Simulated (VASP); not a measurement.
# AgCl (Fm-3m) in VASP: single point with PBE+U

Aim: the single point of AgCl with PBE+U.

All numbers are computed with VASP 6.6.1; they aren't measurements. Logs are shortened: lines on timing, memory, paths and dates and some standing lists are left out, and cuts for length are marked.

### Step 1. The cell of the first run

It takes space group Fm-3m (No. 225, cubic). The conventional cell has a = 5.545 Å, b = 5.545 Å, c = 5.545 Å, α = 90.00°, β = 90.00°, γ = 90.00°. Within 3.7 Å of Ag (site symmetry m-3m) lie 6 Cl at 2.77 Å. Within 3.7 Å of Cl (site symmetry m-3m) lie 6 Ag at 2.77 Å.

### Step 2. Single point, PBE+U

Input file INCAR:

```
SYSTEM = AgCl
PREC = Accurate
ENCUT = 630
EDIFF = 1E-6
ISMEAR = 0
SIGMA = 0.01
LREAL = .False.
LASPH = .True.
NELM = 200
ALGO = Normal
ISIF = 2
LWAVE = .False.
LCHARG = .False.
LMAXMIX = 4
LDAU = .True.
LDAUTYPE = 1
LDAUL = 2 -1
LDAUU = 3.8 0
LDAUJ = 0.39 0
LDAUPRINT = 1
GGA = PE
NBANDS = 20
ISYM = 0
GGA_COMPAT = .False.
```

Input file KPOINTS:

```
Automatic mesh
0
Gamma
  4 1 2
  0 0 0
```

Input file POSCAR:

```
AgCl
1.0
    0.0000000000      2.7726629968      2.7726629968
    2.7726629968      0.0000000000      2.7726629968
    2.7726629968      2.7726629968      0.0000000000
Ag Cl
1 1
Direct
    0.0000000000      0.0000000000      0.0000000000
    0.5000000000      0.5000000000      0.5000000000
```

Potentials or basis: VASP PAW PBE potentials, release 64 (Ag_sv_GW, Cl).

The run is started by

```
$ cat potpaw_PBE.64/Ag_sv_GW/POTCAR potpaw_PBE.64/Cl/POTCAR > POTCAR
$ mpirun -np 1 vasp_std > vasp.out
```

OUTCAR:

```text
SYSTEM = AgCl
   PREC = Accurate
   ENCUT = 630
   EDIFF = 1E-6
   ISMEAR = 0
   LREAL = .False.
   LASPH = .True.
   NELM = 200
   ISIF = 2
   GGA = PE
   ISYM = 0

 ion  position               nearest neighbor table
   1  0.000  0.000  0.000-
   2  0.500  0.500  0.500-

IMPORTANT INFORMATION: All symmetrisations will be switched off!
NOSYMM: (Re-)initialisation of all symmetry stuff for point group C_1.

----------------------------------------------------------------------------------------

                                     Primitive cell

  volume of cell :      42.6306

  direct lattice vectors                    reciprocal lattice vectors
     0.000000000  2.772662997  2.772662997    -0.180332049  0.180332049  0.180332049
     2.772662997  0.000000000  2.772662997     0.180332049 -0.180332049  0.180332049
     2.772662997  2.772662997  0.000000000     0.180332049  0.180332049 -0.180332049

  length of vectors
     3.921137614  3.921137614  3.921137614     0.312344271  0.312344271  0.312344271

  position of ions in fractional coordinates (direct lattice)
     0.000000000  0.000000000  0.000000000
     0.500000000  0.500000000  0.500000000

  ion indices of the primitive-cell ions
   primitive index   ion index
                 1           1
                 2           2

----------------------------------------------------------------------------------------

 KPOINTS: Automatic mesh

Automatic generation of k-mesh.
 Grid dimensions read from file:
 generate k-points for:    4    1    2

 Generating k-lattice:

  Cartesian coordinates                     Fractional coordinates (reciprocal lattice)
    -0.045083012  0.045083012  0.045083012     0.250000000  0.000000000  0.000000000
     0.180332049 -0.180332049  0.180332049     0.000000000  1.000000000  0.000000000
     0.090166025  0.090166025 -0.090166025     0.000000000  0.000000000  0.500000000

  Length of vectors
     0.078086068  0.312344271  0.156172136

  Shift w.r.t. Gamma in fractional coordinates (k-lattice)
     0.000000000  0.000000000  0.000000000

 -----------------------------------------------------------------------------
|                                                                             |
|           W    W    AA    RRRRR   N    N  II  N    N   GGGG   !!!           |
|           W    W   A  A   R    R  NN   N  II  NN   N  G    G  !!!           |
|           W    W  A    A  R    R  N N  N  II  N N  N  G       !!!           |
|           W WW W  AAAAAA  RRRRR   N  N N  II  N  N N  G  GGG   !            |
|           WW  WW  A    A  R   R   N   NN  II  N   NN  G    G                |
|           W    W  A    A  R    R  N    N  II  N    N   GGGG   !!!           |
|                                                                             |
|     Your reciprocal lattice and k-lattice belong to different lattice       |
|     classes:                                                                |
|                                                                             |
|        The reciprocal lattice is body-centered cubic,                       |
|        whereas your k-lattice is simple monoclinic.                         |
|                                                                             |
|     Results are often still useful ...                                      |
|                                                                             |
 -----------------------------------------------------------------------------

 WARNING: IBZKPT: internal override: KBLOWUP is changed to .FALSE.
      ... skipping the blow-up phase ...

 Subroutine IBZKPT returns following result:
 ===========================================

 Found      6 irreducible k-points:

 Following reciprocal coordinates:
            Coordinates               Weight
  0.000000  0.000000  0.000000      1.000000
  0.250000  0.000000  0.000000      2.000000
  0.500000  0.000000  0.000000      1.000000
  0.000000  0.000000  0.500000      1.000000
  0.250000  0.000000  0.500000      2.000000
  0.500000  0.000000  0.500000      1.000000
   k-points           NKPTS =      6   k-points in BZ     NKDIM =      6   number of bands    NBANDS=     20
   number of dos      NEDOS =    301   number of ions     NIONS =      2
   total plane-waves  NPLWV =  32768
   dimension x,y,z NGX =    32 NGY =   32 NGZ =   32
   dimension x,y,z NGXF=    64 NGYF=   64 NGZF=   64
   ions per type =               1   1
   NGX,Y,Z   is equivalent  to a cutoff of  13.57, 13.57, 13.57 a.u.
   NGXF,Y,Z  is equivalent  to a cutoff of  27.13, 27.13, 27.13 a.u.
 SYSTEM =  AgCl
   PREC   = accura    normal or accurate (medium, high low for compatibility)
   ISTART =      0    job   : 0-new  1-cont  2-samecut
   ICHARG =      2    charge: 1-file 2-atom 10-const
   ISPIN  =      1    spin polarized calculation?
   LNONCOLLINEAR =      F non collinear calculations
   LSORBIT =      F    spin-orbit coupling
   LASPH  =      T    aspherical Exc in radial PAW
   ENCUT  =  630.0 eV  46.30 Ry    6.80 a.u.   8.02  8.02  8.02*2*pi/ulx,y,z
   NELM   =    200;   NELMIN=  2; NELMDL= -5     # of ELM steps
   EDIFF  = 0.1E-05   stopping-criterion for ELM
   LREAL  =      F    real-space projection
   EDIFFG = 0.1E-04   stopping-criterion for IOM
   NSW    =      0    number of steps for IOM
   IBRION =     -1    ionic relax: 0-MD 1-quasi-New 2-CG
   NFREE  =      0    steps in history (QN), initial steepest desc. (CG)
   ISIF   =      2    stress and relaxation
   ISYM   =      0    0-nonsym 1-usesym 2-fastsym
   POTIM  = 0.5000    time-step for ionic-motion
   TEBEG  =    0.0;   TEEND  =   0.0 temperature during run
   PSTRESS=    0.0 pullay stress
   NELECT =      26.0000    total number of electrons
   NUPDOWN=      -1.0000    fix difference up-down
   EMIN   =  10.00;   EMAX   =-10.00  energy-range for DOS
   EFERMI =   0.00;   METHOD = LEGACY
   ISMEAR =     0;   SIGMA  =   0.01  broadening in eV -4-tet -1-fermi 0-gaus
   EFERMI_NEDOS =   21; number of points for ismear=-14 and -15
   IALGO  =     38    algorithm
   IMIX   =      4    mixing-type and parameters
     AMIX     =   0.40;   BMIX     =  1.00
     AMIX_MAG =   1.60;   BMIX_MAG =  1.00
  volume/ion in A,a.u.               =      21.32       143.84
  Fermi-wavevector in a.u.,A,eV,Ry     =   1.388328  2.623560 26.224626  1.927456
  Thomas-Fermi vector in A             =   2.512465
   LORBIT       =      0    0 simple, 1 ext, 2 COOP (PROOUT), +10 PAW based schemes
 LDA+U is selected, type is set to LDAUTYPE =  1
   angular momentum for each species LDAUL =     2   -1
   U (eV)           for each species LDAUU =   3.8  0.0
   J (eV)           for each species LDAUJ =   0.4  0.0
   GGA     = PE    functional components
   LHFCALC =     F    Hartree Fock is set to
   AEXX    =    0.0000 exact exchange contribution
   IVDW    =     0    specifies the selected vdW correction
   LEPSILON=     F    determine dielectric tensor
   LRPA    =     F    only Hartree local field effects (RPA)
 non-spin polarized calculation
 Gauss-broadening in eV      SIGMA  =   0.01
  energy-cutoff  :      630.00
  volume of cell :       42.63
 maximum number of plane-waves:      1538
   NGX = 17   NGY = 17   NGZ = 17

atom =   1  type =  1  l = 2

 onsite density matrix

spin component  1

  0.8805  0.0017 -0.0002 -0.0004  0.0002
  0.0017  0.8805 -0.0002  0.0004  0.0001
 -0.0002 -0.0002  0.8903 -0.0003  0.0011
 -0.0004  0.0004 -0.0003  0.8568 -0.0005
  0.0002  0.0001  0.0011 -0.0005  0.8916

spin component  2

  0.8805  0.0017 -0.0002 -0.0004  0.0002
  0.0017  0.8805 -0.0002  0.0004  0.0001
 -0.0002 -0.0002  0.8903 -0.0003  0.0011
 -0.0004  0.0004 -0.0003  0.8568 -0.0005
  0.0002  0.0001  0.0011 -0.0005  0.8916

 occupancies and eigenvectors

  o =  0.8568  v = -0.0164  0.0164 -0.0089 -0.9996 -0.0154  0.0000  0.0000  0.0000  0.0000  0.0000      0.0000  0.0000  0.0000  0.0000  0.0000  0.0000  0.0000  0.0000  0.0000  0.0000
  o =  0.8568  v =  0.0000  0.0000  0.0000  0.0000  0.0000 -0.0164  0.0164 -0.0089 -0.9996 -0.0154      0.0000  0.0000  0.0000  0.0000  0.0000  0.0000  0.0000  0.0000  0.0000  0.0000
  o =  0.8789  v =  0.0000  0.0000  0.0000  0.0000  0.0000 -0.7069  0.7069  0.0030  0.0231  0.0052      0.0000  0.0000  0.0000  0.0000  0.0000  0.0000  0.0000  0.0000  0.0000  0.0000
  o =  0.8789  v = -0.7069  0.7069  0.0030  0.0231  0.0052  0.0000  0.0000  0.0000  0.0000  0.0000      0.0000  0.0000  0.0000  0.0000  0.0000  0.0000  0.0000  0.0000  0.0000  0.0000
  o =  0.8822  v = -0.7062 -0.7063 -0.0428 -0.0000  0.0246  0.0000  0.0000  0.0000  0.0000  0.0000      0.0000  0.0000  0.0000  0.0000  0.0000  0.0000  0.0000  0.0000  0.0000  0.0000
  o =  0.8822  v =  0.0000  0.0000  0.0000  0.0000  0.0000 -0.7062 -0.7063 -0.0428 -0.0000  0.0246      0.0000  0.0000  0.0000  0.0000  0.0000  0.0000  0.0000  0.0000  0.0000  0.0000
  o =  0.8897  v =  0.0349  0.0349 -0.8651  0.0000  0.4991  0.0000  0.0000  0.0000  0.0000  0.0000      0.0000  0.0000  0.0000  0.0000  0.0000  0.0000  0.0000  0.0000  0.0000  0.0000
  o =  0.8897  v =  0.0000  0.0000  0.0000  0.0000  0.0000  0.0349  0.0349 -0.8651  0.0000  0.4991      0.0000  0.0000  0.0000  0.0000  0.0000  0.0000  0.0000  0.0000  0.0000  0.0000
  o =  0.8922  v =  0.0000  0.0000  0.0000  0.0000  0.0000 -0.0039  0.0039 -0.4997  0.0179 -0.8660      0.0000  0.0000  0.0000  0.0000  0.0000  0.0000  0.0000  0.0000  0.0000  0.0000
  o =  0.8922  v = -0.0039  0.0039 -0.4997  0.0179 -0.8660  0.0000  0.0000  0.0000  0.0000  0.0000      0.0000  0.0000  0.0000  0.0000  0.0000  0.0000  0.0000  0.0000  0.0000  0.0000

 number of electron      26.0000001 magnetization

 Free energy of the ion-electron system (eV)
  ---------------------------------------------------
  ext. energy  EPLUGINS =         0.00000000
  ---------------------------------------------------
  free energy    TOTEN  =        -0.69778021 eV

  energy without entropy =       -0.69778021  energy(sigma->0) =       -0.69778021

 E-fermi :   3.3375     XC(G=0):  -9.9518

 val. band max:        3.1444020309   @ k =   0.5000   0.0000   0.0000
 cond. band min:       4.4410689562   @ k =   0.0000   0.0000   0.0000
 fundamental gap:      1.2966669253
 Fermi energy:         3.3374925252

 k-point     1 :       0.0000    0.0000    0.0000
  band No.  band energies     occupation
      1     -85.8947      2.00000
      2     -49.5038      2.00000
      3     -49.4732      2.00000
      4     -49.4095      2.00000
      5     -11.4514      2.00000
      6       0.0913      2.00000
[... 127 lines left out ...]
     19      18.6636      0.00000
     20      18.7254      0.00000

------------------------ aborting loop because EDIFF is reached ----------------------------------------

  FORCE on cell =-STRESS in cart. coord.  units (eV):
  Direction    XX          YY          ZZ          XY          YZ          ZX
  --------------------------------------------------------------------------------------
  -------------------------------------------------------------------------------------
  Total        1.5890192      1.3560162      1.5891305      0.3241124     -0.3241654     -0.3753360
  in kB       59.7198164     50.9629092     59.7240010     12.1810553    -12.1830493    -14.1061837
  external PRESSURE =      56.8022422 kB  Pullay stress =       0.0000000 kB

 VOLUME and BASIS-vectors are now :
 -----------------------------------------------------------------------------
  energy-cutoff  :      630.00
  volume of cell :       42.63
      direct lattice vectors                 reciprocal lattice vectors
     0.000000000  2.772662997  2.772662997    -0.180332049  0.180332049  0.180332049
     2.772662997  0.000000000  2.772662997     0.180332049 -0.180332049  0.180332049
     2.772662997  2.772662997  0.000000000     0.180332049  0.180332049 -0.180332049

 POSITION                                       TOTAL-FORCE (eV/Angst)
 -----------------------------------------------------------------------------------
      0.00000      0.00000      0.00000        -0.000073      0.000065     -0.000119
      2.77266      2.77266      2.77266         0.000073     -0.000065      0.000119
 -----------------------------------------------------------------------------------
    total drift:                               -0.000063      0.000166     -0.000182

  FREE ENERGIE OF THE ION-ELECTRON SYSTEM (eV)
  ---------------------------------------------------
  free  energy   TOTEN  =        -0.6977802101 eV

  energy  without entropy=       -0.6977802101  energy(sigma->0) =       -0.69778021
```

Wall time 9.8 s (1 thread of AMD EPYC 7R13 (Zen 3), shared host); peak memory 0.15 GiB.

Results:

| Item | Value |
| --- | --- |
| Free energy | -0.6978 eV |
| Pressure | 5.7 GPa |
| Band gap on the k mesh | 1.30 eV (least direct gap 3.01 eV) |

Eigenvalues of the final occupation matrices:
| site | spin | trace | eigenvalues |
| --- | --- | --- | --- |
| site 1 d | 1 | 4.40 | 0.86 0.88 0.88 0.89 0.89 |
| site 1 d | 2 | 4.40 | 0.86 0.88 0.88 0.89 0.89 |

Caveat: the k points lie up to 1.60 Å⁻¹ apart, too coarse for converged energies, forces and pressures. A k mesh can miss the band edges.
